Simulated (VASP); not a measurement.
# ZrPb (Pm-3m) in VASP: notebook

The runs below take ZrPb through single point, with LDA.

Program: VASP 6.6.1. These are calculated values, not measurements. Logs are shortened: lines on timing, memory, paths and dates and some standing lists are left out, and cuts for length are marked.

## Step 1: The cell of the first run

It takes space group Pm-3m (No. 221, cubic). The conventional cell has a = 3.570 Å, b = 3.570 Å, c = 3.570 Å, α = 90.00°, β = 90.00°, γ = 90.00°. Zr (site symmetry m-3m) has 8 Pb at 3.09 Å and 6 Zr at 3.57 Å within 4.1 Å. Within 4.1 Å of Pb (site symmetry m-3m) lie 8 Zr at 3.09 Å and 6 Pb at 3.57 Å.

## Step 2: Single point, LDA

Input file INCAR:

```
ALGO = Normal
EDIFF = 1E-6
ENCUT = 500
GGA_COMPAT = F
ISIF = 2
ISMEAR = -1
LASPH = T
LCHARG = F
LREAL = F
LWAVE = F
NBANDS = 20
NELM = 120
PREC = Accurate
SIGMA = 0.15
```

Input file KPOINTS:

```
k-points
0
Gamma
  12 12 12
```

Input file POSCAR:

```
ZrPb
1.0
    3.5699000000      0.0000000000      0.0000000000
    0.0000000000      3.5699000000      0.0000000000
    0.0000000000      0.0000000000      3.5699000000
Zr Pb
1 1
Direct
    0.0000000000      0.0000000000      0.0000000000
    0.5000000000      0.5000000000      0.5000000000
```

Potentials or basis: VASP PAW LDA potentials, release 64 (Zr_sv, Pb_d).

Launch:

```sh
$ cat potpaw_LDA.64/Zr_sv/POTCAR potpaw_LDA.64/Pb_d/POTCAR > POTCAR
$ mpirun -np 1 vasp_std > vasp.out
```

OUTCAR:

```text
EDIFF = 1E-6
   ENCUT = 500
   ISIF = 2
   ISMEAR = -1
   LASPH = T
   LREAL = F
   NELM = 120
   PREC = Accurate

 ion  position               nearest neighbor table
   1  0.000  0.000  0.000-   2 3.09   2 3.09   2 3.09   2 3.09   2 3.09   2 3.09   2 3.09   2 3.09

   2  0.500  0.500  0.500-   1 3.09   1 3.09   1 3.09   1 3.09   1 3.09   1 3.09   1 3.09   1 3.09

  LATTYP: Found a simple cubic cell.
 ALAT       =     3.5699000000

  Lattice vectors:

 A1 = (   3.5699000000,   0.0000000000,   0.0000000000)
 A2 = (   0.0000000000,   3.5699000000,   0.0000000000)
 A3 = (   0.0000000000,   0.0000000000,   3.5699000000)

Analysis of symmetry for initial positions (statically):
=====================================================================
 Subroutine PRICEL returns:
 Original cell was already a primitive cell.

 Routine SETGRP: Setting up the symmetry group for a
 simple cubic supercell.

 Subroutine GETGRP returns: Found 48 space group operations
 (whereof 48 operations were pure point group operations)
 out of a pool of 48 trial point group operations.

The static configuration has the point symmetry O_h .

Analysis of symmetry for dynamics (positions and initial velocities):
=====================================================================
 Subroutine PRICEL returns:
 Original cell was already a primitive cell.

 Routine SETGRP: Setting up the symmetry group for a
 simple cubic supercell.

 Subroutine GETGRP returns: Found 48 space group operations
 (whereof 48 operations were pure point group operations)
 out of a pool of 48 trial point group operations.

The dynamic configuration has the point symmetry O_h .

 Subroutine INISYM returns: Found 48 space group operations
 (whereof 48 operations are pure point group operations),
 and found     1 'primitive' translations

----------------------------------------------------------------------------------------

                                     Primitive cell

  volume of cell :      45.4955

  direct lattice vectors                    reciprocal lattice vectors
     3.569900000  0.000000000  0.000000000     0.280119891  0.000000000  0.000000000
     0.000000000  3.569900000  0.000000000     0.000000000  0.280119891  0.000000000
     0.000000000  0.000000000  3.569900000     0.000000000  0.000000000  0.280119891

  length of vectors
     3.569900000  3.569900000  3.569900000     0.280119891  0.280119891  0.280119891

  position of ions in fractional coordinates (direct lattice)
     0.000000000  0.000000000  0.000000000
     0.500000000  0.500000000  0.500000000

  ion indices of the primitive-cell ions
   primitive index   ion index
                 1           1
                 2           2

----------------------------------------------------------------------------------------

 KPOINTS: k-points

Automatic generation of k-mesh.
 Grid dimensions read from file:
 generate k-points for:   12   12   12

 Generating k-lattice:

  Cartesian coordinates                     Fractional coordinates (reciprocal lattice)
     0.023343324  0.000000000  0.000000000     0.083333333  0.000000000  0.000000000
     0.000000000  0.023343324  0.000000000     0.000000000  0.083333333  0.000000000
     0.000000000  0.000000000  0.023343324     0.000000000  0.000000000  0.083333333

  Length of vectors
     0.023343324  0.023343324  0.023343324

  Shift w.r.t. Gamma in fractional coordinates (k-lattice)
     0.000000000  0.000000000  0.000000000

 Subroutine IBZKPT returns following result:
 ===========================================

 Found     84 irreducible k-points:

 Following reciprocal coordinates:
            Coordinates               Weight
  0.000000  0.000000  0.000000      1.000000
  0.083333  0.000000  0.000000      6.000000
  0.166667  0.000000  0.000000      6.000000
  0.250000  0.000000  0.000000      6.000000
  0.333333  0.000000  0.000000      6.000000
  0.416667  0.000000  0.000000      6.000000
[... 16 lines left out ...]
  0.333333  0.333333  0.000000     12.000000
  0.416667  0.333333  0.000000     24.000000
 [... further k-points ...]
   k-points           NKPTS =     84   k-points in BZ     NKDIM =     84   number of bands    NBANDS=     20
   number of dos      NEDOS =    301   number of ions     NIONS =      2
   total plane-waves  NPLWV =  21952
   dimension x,y,z NGX =    28 NGY =   28 NGZ =   28
   dimension x,y,z NGXF=    56 NGYF=   56 NGZF=   56
   ions per type =               1   1
   NGX,Y,Z   is equivalent  to a cutoff of  13.04, 13.04, 13.04 a.u.
   NGXF,Y,Z  is equivalent  to a cutoff of  26.08, 26.08, 26.08 a.u.
 SYSTEM =  unknown system
   PREC   = accura    normal or accurate (medium, high low for compatibility)
   ISTART =      0    job   : 0-new  1-cont  2-samecut
   ICHARG =      2    charge: 1-file 2-atom 10-const
   ISPIN  =      1    spin polarized calculation?
   LNONCOLLINEAR =      F non collinear calculations
   LSORBIT =      F    spin-orbit coupling
   LASPH  =      T    aspherical Exc in radial PAW
   ENCUT  =  500.0 eV  36.75 Ry    6.06 a.u.   6.51  6.51  6.51*2*pi/ulx,y,z
   NELM   =    120;   NELMIN=  2; NELMDL= -5     # of ELM steps
   EDIFF  = 0.1E-05   stopping-criterion for ELM
   LREAL  =      F    real-space projection
   EDIFFG = 0.1E-04   stopping-criterion for IOM
   NSW    =      0    number of steps for IOM
   IBRION =     -1    ionic relax: 0-MD 1-quasi-New 2-CG
   NFREE  =      0    steps in history (QN), initial steepest desc. (CG)
   ISIF   =      2    stress and relaxation
   ISYM   =      2    0-nonsym 1-usesym 2-fastsym
   POTIM  = 0.5000    time-step for ionic-motion
   TEBEG  =    0.0;   TEEND  =   0.0 temperature during run
   PSTRESS=    0.0 pullay stress
   NELECT =      26.0000    total number of electrons
   NUPDOWN=      -1.0000    fix difference up-down
   EMIN   =  10.00;   EMAX   =-10.00  energy-range for DOS
   EFERMI =   0.00;   METHOD = LEGACY
   ISMEAR =    -1;   SIGMA  =   0.15  broadening in eV -4-tet -1-fermi 0-gaus
   EFERMI_NEDOS =   21; number of points for ismear=-14 and -15
   IALGO  =     38    algorithm
   IMIX   =      4    mixing-type and parameters
     AMIX     =   0.40;   BMIX     =  1.00
     AMIX_MAG =   1.60;   BMIX_MAG =  1.00
  volume/ion in A,a.u.               =      22.75       153.51
  Fermi-wavevector in a.u.,A,eV,Ry     =   1.358553  2.567293 25.111811  1.845666
  Thomas-Fermi vector in A             =   2.485376
   LORBIT       =      0    0 simple, 1 ext, 2 COOP (PROOUT), +10 PAW based schemes
   GGA     = CA    functional components
   LHFCALC =     F    Hartree Fock is set to
   AEXX    =    0.0000 exact exchange contribution
   IVDW    =     0    specifies the selected vdW correction
   LEPSILON=     F    determine dielectric tensor
   LRPA    =     F    only Hartree local field effects (RPA)
 non-spin polarized calculation
  energy-cutoff  :      500.00
  volume of cell :       45.50
 maximum number of plane-waves:      1189
 NGX is ok and might be reduce to    28

 number of electron      26.0000003 magnetization

 Free energy of the ion-electron system (eV)
  ---------------------------------------------------
  ext. energy  EPLUGINS =         0.00000000
  ---------------------------------------------------
  free energy    TOTEN  =       -13.84313621 eV

  energy without entropy =      -13.65480700  energy(sigma->0) =      -13.74897161

 E-fermi :   9.7575     XC(G=0): -11.6610

 val. band max:        9.7266937560   @ k =   0.5000   0.1667   0.0833
 cond. band min:       9.7624844648   @ k =   0.4167   0.2500   0.1667
 fundamental gap:      0.0357907089
 Fermi energy:         9.7574913345

 k-point     1 :       0.0000    0.0000    0.0000
  band No.  band energies     occupation
      1     -38.9883      2.00000
      2     -17.1064      2.00000
      3     -17.1064      2.00000
      4     -17.1064      2.00000
      5      -7.0583      2.00000
      6      -7.0583      2.00000
[... 12 lines left out ...]
     19      15.0556      0.00000
     20      20.8442      0.00000

 k-point     2 :       0.0833    0.0000    0.0000
  band No.  band energies     occupation
      1     -38.9874      2.00000
      2     -17.1217      2.00000
      3     -17.1056      2.00000
      4     -17.1056      2.00000
      5      -7.0566      2.00000
      6      -7.0421      2.00000
[... 12 lines left out ...]
     19      15.6758      0.00000
     20      20.0960      0.00000

 k-point     3 :       0.1667    0.0000    0.0000
  band No.  band energies     occupation
      1     -38.9849      2.00000
      2     -17.1632      2.00000
      3     -17.1033      2.00000
      4     -17.1033      2.00000
      5      -7.0519      2.00000
      6      -6.9975      2.00000
[... 12 lines left out ...]
     19      16.6772      0.00000
     20      19.1269      0.00000

 k-point     4 :       0.2500    0.0000    0.0000
  band No.  band energies     occupation
      1     -38.9815      2.00000
      2     -17.2192      2.00000
      3     -17.1002      2.00000
      4     -17.1002      2.00000
      5      -7.0455      2.00000
      6      -6.9367      2.00000
[... 12 lines left out ...]
     19      17.3136      0.00000
     20      18.2925      0.00000

 k-point     5 :       0.3333    0.0000    0.0000
  band No.  band energies     occupation
      1     -38.9781      2.00000
      2     -17.2745      2.00000
      3     -17.0970      2.00000
      4     -17.0970      2.00000
      5      -7.0390      2.00000
      6      -6.8876      2.00000
[... 12 lines left out ...]
     19      17.4479      0.00000
     20      17.6573      0.00000
[... 353 lines left out ...]
      6      -6.9644      2.00000
[... 12 lines left out ...]
     19      16.4415      0.00000
     20      18.1515      0.00000

 k-point    22 :       0.5000    0.2500    0.0000
  band No.  band energies     occupation
      1     -38.9683      2.00000
      2     -17.3080      2.00000
      3     -17.1912      2.00000
      4     -17.0811      2.00000
      5      -6.9705      2.00000
      6      -6.9677      2.00000
[... 12 lines left out ...]
     19      16.5061      0.00000
     20      17.7892      0.00000

 k-point    23 :       0.3333    0.3333    0.0000
  band No.  band energies     occupation
      1     -38.9684      2.00000
      2     -17.2536      2.00000
      3     -17.2426      2.00000
      4     -17.0803      2.00000
      5      -6.9773      2.00000
      6      -6.9587      2.00000
[... 12 lines left out ...]
     19      16.0584      0.00000
     20      19.2108      0.00000

 k-point    24 :       0.4167    0.3333    0.0000
  band No.  band energies     occupation
      1     -38.9660      2.00000
      2     -17.2845      2.00000
      3     -17.2414      2.00000
      4     -17.0762      2.00000
      5      -6.9981      2.00000
      6      -6.9507      2.00000
[... 12 lines left out ...]
     19      15.7830      0.00000
     20      18.5495      0.00000

 [... further k-points ...]
[... 5 lines left out ...]
  --------------------------------------------------------------------------------------
  -------------------------------------------------------------------------------------
  Total       -0.2336634     -0.2336634     -0.2336634      0.0000000      0.0000000      0.0000000
  in kB       -8.2287355     -8.2287355     -8.2287355      0.0000000      0.0000000      0.0000000
  external PRESSURE =      -8.2287355 kB  Pullay stress =       0.0000000 kB

 VOLUME and BASIS-vectors are now :
 -----------------------------------------------------------------------------
  energy-cutoff  :      500.00
  volume of cell :       45.50
      direct lattice vectors                 reciprocal lattice vectors
     3.569900000  0.000000000  0.000000000     0.280119891  0.000000000  0.000000000
     0.000000000  3.569900000  0.000000000     0.000000000  0.280119891  0.000000000
     0.000000000  0.000000000  3.569900000     0.000000000  0.000000000  0.280119891

 POSITION                                       TOTAL-FORCE (eV/Angst)
 -----------------------------------------------------------------------------------
      0.00000      0.00000      0.00000         0.000000      0.000000      0.000000
      1.78495      1.78495      1.78495         0.000000      0.000000      0.000000
 -----------------------------------------------------------------------------------
    total drift:                                0.000000      0.000000      0.000000

  FREE ENERGIE OF THE ION-ELECTRON SYSTEM (eV)
  ---------------------------------------------------
  free  energy   TOTEN  =       -13.8431362098 eV

  energy  without entropy=      -13.6548070024  energy(sigma->0) =      -13.74897161
```

It took 67 s on 1 thread of Intel Xeon (Emerald Rapids), shared host; peak memory 0.19 GiB.

Results:

```yaml
Free_energy: -13.8431 eV
Pressure: -0.8 GPa
Band_gap_on_the_k_mesh: zero (bands 13 and 14 overlap by 2.76 eV)
```

Caveat: spin-orbit coupling is left out, which moves the levels of the heavy elements.

## Step 3: Single point, LDA

This run uses another cell than the first one, of 24.32 Å³/atom.

Input file INCAR:

```
ALGO = Normal ; EDIFF = 1E-6
ENCUT = 500 ; GGA = CA
GGA_COMPAT = False ; ISIF = 2
ISMEAR = -1 ; LASPH = True
LCHARG = False ; LREAL = False
LWAVE = False ; NBANDS = 20
NELM = 120 ; PREC = Accurate
SIGMA = 0.15
```

KPOINTS is that of step 2.

Input file POSCAR:

```
ZrPb
1.0
    3.6501000000      0.0000000000      0.0000000000
    0.0000000000      3.6501000000      0.0000000000
    0.0000000000      0.0000000000      3.6501000000
Zr Pb
1 1
Direct
    0.0000000000      0.0000000000      0.0000000000
    0.5000000000      0.5000000000      0.5000000000
```

Potentials or basis: VASP PAW LDA potentials, release 64 (Zr_sv, Pb_d).

Launch:

```sh
$ cat potpaw_LDA.64/Zr_sv/POTCAR potpaw_LDA.64/Pb_d/POTCAR > POTCAR
$ mpirun -np 1 vasp_std > vasp.out
```

Run time: 1.8 min. Hardware: 1 thread of Intel Xeon 8481C, shared host; peak memory 0.2 GiB.

Results (log left out):

- Free energy: -13.7711 eV
- Pressure: -6.3 GPa
- Band gap on the k mesh: zero (bands 13 and 14 overlap by 2.55 eV)

Levels at points of the mesh, in eV from the Fermi level:
| k point | band 9 | band 10 | band 11 | band 12 | band 13 | band 14 | band 15 | band 16 | band 17 | band 18 |
| --- | --- | --- | --- | --- | --- | --- | --- | --- | --- | --- |
| (0.00, 0.00, 0.00) | -16.53 | -10.82 | -0.98 | -0.98 | 2.10 | 2.10 | 2.10 | 2.27 | 2.27 | 2.27 |
| (0.50, 0.00, 0.00) | -16.49 | -8.94 | -5.10 | -0.74 | -0.45 | -0.45 | 2.20 | 3.31 | 6.54 | 7.18 |
| (0.50, 0.50, 0.00) | -16.38 | -8.35 | -2.50 | -2.50 | -0.95 | 1.22 | 1.22 | 2.75 | 3.36 | 4.65 |
| (0.50, 0.50, 0.50) | -16.37 | -6.51 | -3.53 | -3.53 | -3.53 | 3.46 | 3.46 | 3.64 | 3.64 | 3.64 |

Caveat: the cell stands under tension; spin-orbit coupling is left out, which moves the levels of the heavy elements.

## Step 4: Single point, LDA (22.75 Å³/atom)

Input file INCAR:

```
  PREC = Accurate
  ENCUT = 500
  EDIFF = 1E-6
  ISMEAR = -1
  SIGMA = 0.15
  LREAL = F
  LASPH = T
  NELM = 120
  ALGO = Normal
  ISIF = 2
  LWAVE = F
  LCHARG = T
  GGA = CA
  LELF = T
  LVHAR = T
  NBANDS = 20
  GGA_COMPAT = F
```

Input file KPOINTS:

```
Automatic mesh
0
Gamma
  12 12 12
```

Input file POSCAR:

```
ZrPb
1.0
    3.5699000000      0.0000000000      0.0000000000
    0.0000000000      3.5699000000      0.0000000000
    0.0000000000      0.0000000000      3.5699000000
Zr Pb
1 1
Direct
    0.0000000000      0.0000000000      0.0000000000
    0.5000000000      0.5000000000      0.5000000000
```

Launch:

```sh
$ cat potpaw_LDA.64/Zr_sv/POTCAR potpaw_LDA.64/Pb_d/POTCAR > POTCAR
$ mpirun -np 1 vasp_std > vasp.out
```

Run time: 48 s. Hardware: 1 thread of Intel Xeon 8481C, shared host; peak memory 0.2 GiB.

Results (log left out):

```yaml
Free_energy: -13.8431 eV
Pressure: -0.8 GPa
Band_gap_on_the_k_mesh: zero (bands 13 and 14 overlap by 2.76 eV)
```

Levels at points of the mesh, in eV from the Fermi level:
| k point | band 9 | band 10 | band 11 | band 12 | band 13 | band 14 | band 15 | band 16 | band 17 | band 18 |
| --- | --- | --- | --- | --- | --- | --- | --- | --- | --- | --- |
| (0.00, 0.00, 0.00) | -16.61 | -11.20 | -1.07 | -1.07 | 2.26 | 2.26 | 2.26 | 2.48 | 2.48 | 2.48 |
| (0.50, 0.00, 0.00) | -16.57 | -9.10 | -5.37 | -0.86 | -0.50 | -0.50 | 2.38 | 3.63 | 7.11 | 7.37 |
| (0.50, 0.50, 0.00) | -16.43 | -8.53 | -2.60 | -2.60 | -0.96 | 1.33 | 1.33 | 3.16 | 3.68 | 4.95 |
| (0.50, 0.50, 0.50) | -16.43 | -6.43 | -3.81 | -3.81 | -3.81 | 3.80 | 3.80 | 3.95 | 3.95 | 3.95 |

Caveat: spin-orbit coupling is left out, which moves the levels of the heavy elements.

## Step 5: Single point, LDA

This run uses another cell than the first one, of 24.55 Å³/atom.

Input file INCAR:

```
PREC = Accurate
ENCUT = 500
EDIFF = 1E-6
ISMEAR = 0
SIGMA = 0.05
LREAL = False
LASPH = True
NELM = 120
ALGO = Normal
ISIF = 2
LWAVE = False
LCHARG = False
GGA = CA
NBANDS = 20
GGA_COMPAT = False
```

Input file KPOINTS:

```
regular mesh
0
Gamma
  6 6 6
```

Input file POSCAR:

```
ZrPb
1.0
    3.6615554072      0.0000000000      0.0000000000
    0.0000000000      3.6615554072      0.0000000000
    0.0000000000      0.0000000000      3.6615554072
Zr Pb
1 1
Direct
    0.0000000000      0.0000000000      0.0000000000
    0.5000000000      0.5000000000      0.5000000000
```

Launch:

```sh
$ cat potpaw_LDA.64/Zr_sv/POTCAR potpaw_LDA.64/Pb_d/POTCAR > POTCAR
$ mpirun -np 1 vasp_std > vasp.out
```

It took 16 s on 1 thread of Intel Xeon 8481C, shared host; peak memory 0.15 GiB.

It converged, with:

- Free energy: -13.6616 eV
- Pressure: -7.5 GPa
- Band gap on the k mesh: zero (bands 13 and 14 overlap by 2.51 eV)

Levels at points of the mesh, in eV from the Fermi level:
```tsv
k point	band 11	band 12	band 13	band 14	band 15	band 16
(0.00, 0.00, 0.00)	-0.94	-0.94	2.10	2.10	2.10	2.27
(0.50, 0.00, 0.00)	-5.04	-0.69	-0.42	-0.42	2.20	3.29
(0.50, 0.50, 0.00)	-2.46	-2.46	-0.92	1.23	1.23	2.72
(0.50, 0.50, 0.50)	-3.47	-3.47	-3.47	3.45	3.45	3.63
```

Caveat: the cell stands under tension; spin-orbit coupling is left out, which moves the levels of the heavy elements.

## Step 6: Overview

| cell | k mesh | smearing | gap on the mesh (eV) | pressure (GPa) |
| --- | --- | --- | --- | --- |
| a = 3.570 Å, 2 atoms | 12 × 12 × 12 | fermi-dirac 0.15 eV | none | -0.8 |
| a = 3.650 Å, 2 atoms | 12 × 12 × 12 | fermi-dirac 0.15 eV | none | -6.3 |
| a = 3.662 Å, 2 atoms | 6 × 6 × 6 | gaussian 0.05 eV | none | -7.5 |

Alike in all rows: task single point; level LDA; potentials or basis VASP PAW LDA potentials, release 64 (Zr_sv, Pb_d); no spin polarisation; cutoff (eV) 500.

Caveats: spin-orbit coupling is left out, which moves the levels of the heavy elements; the cell stands under tension (at least some runs).

Total energies depend on the potentials used, so only differences within one code and one set of settings carry meaning.

The gap in the log of VASP goes by the Fermi energy; the results here count the filled bands.